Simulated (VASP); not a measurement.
A run of VASP 6.6.1:

The input INCAR:

```
PREC = Accurate
ENCUT = 520
EDIFF = 1E-6
ISMEAR = 0
SIGMA = 0.02
LREAL = F
LASPH = T
NELM = 120
ALGO = Normal
ISIF = 2
LWAVE = F
LCHARG = F
LDIPOL = T
IDIPOL = 3
DIPOL = 0.5 0.5 0.500
GGA = CA
NBANDS = 11
GGA_COMPAT = F
NELMDL = -8
```

File KPOINTS:

```
Automatic mesh
0
Gamma
  9 9 1
```

The input POSCAR:

```
AlN
1.0
    3.1950000000      0.0000000000      0.0000000000
   -1.5975000000      2.7669511651      0.0000000000
    0.0000000000      0.0000000000     28.0000000000
Al N
1 1
Direct
    0.3333333333      0.6666666667      0.5178571429
    0.6666666667      0.3333333333      0.4821428571
```

Potentials or basis: VASP PAW LDA potentials, release 64 (Al, N).

Launch:

```sh
$ cat potpaw_LDA.64/Al/POTCAR potpaw_LDA.64/N/POTCAR > POTCAR
$ mpirun -np 1 vasp_std > vasp.out
```

Hardware: 1 thread of Intel(R) Xeon(R) Processor (Emerald Rapids) (shared host).

Q: How long does it take, and how much memory?

A: It took 32 s on 1 thread of Intel(R) Xeon(R) Processor (Emerald Rapids) (shared host), peak memory 0.26 GiB. Counts: scf iterations 27, k points 12.
